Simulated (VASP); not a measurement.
Input of a VASP 6.6.1 run:

Contents of INCAR:

```
SYSTEM = NaCdIn
  PREC = Accurate
  ENCUT = 520
  EDIFF = 1E-6
  ISMEAR = 0
  SIGMA = 0.1
  LREAL = .FALSE.
  LASPH = .TRUE.
  NELM = 100
  ALGO = Fast
  ISIF = 2
  LWAVE = .FALSE.
  LCHARG = .FALSE.
  GGA = PE
  NBANDS = 23
```

KPOINTS

```
Automatic mesh
0
G
  12 12 14
  0 0 0
```

File POSCAR:

```
NaCdIn
1.0
    5.2368417922      0.0000000028      0.0000000000
   -2.6184208985      4.5352380263      0.0000000000
    0.0000000000      0.0000000000      3.6064690716
Na Cd In
1 1 1
Direct
    0.0000000000      0.0000000000      0.0000000000
    0.6666666667      0.3333333333      0.5000000000
    0.3333333333      0.6666666667      0.5000000000
```

Potentials or basis: VASP PAW PBE potentials, release 64 (Na_pv, Cd, In_d).

Launch:

```console
$ cat potpaw_PBE.64/Na_pv/POTCAR potpaw_PBE.64/Cd/POTCAR potpaw_PBE.64/In_d/POTCAR > POTCAR
$ mpirun -np 1 vasp_std > vasp.out
```

Estimate the pressure.

-1.8 GPa.

What does it give for the band gap on the k mesh?

Zero (bands 16 and 17 overlap by 2.78 eV).

Caveat: spin-orbit coupling is left out, which moves the levels of the heavy elements.

The PBE single point behind this (3 atoms in its input) took 2.7 min (wall time) on one MPI rank of Intel Xeon Platinum 8488C (Sapphire Rapids). The host was shared with other jobs.
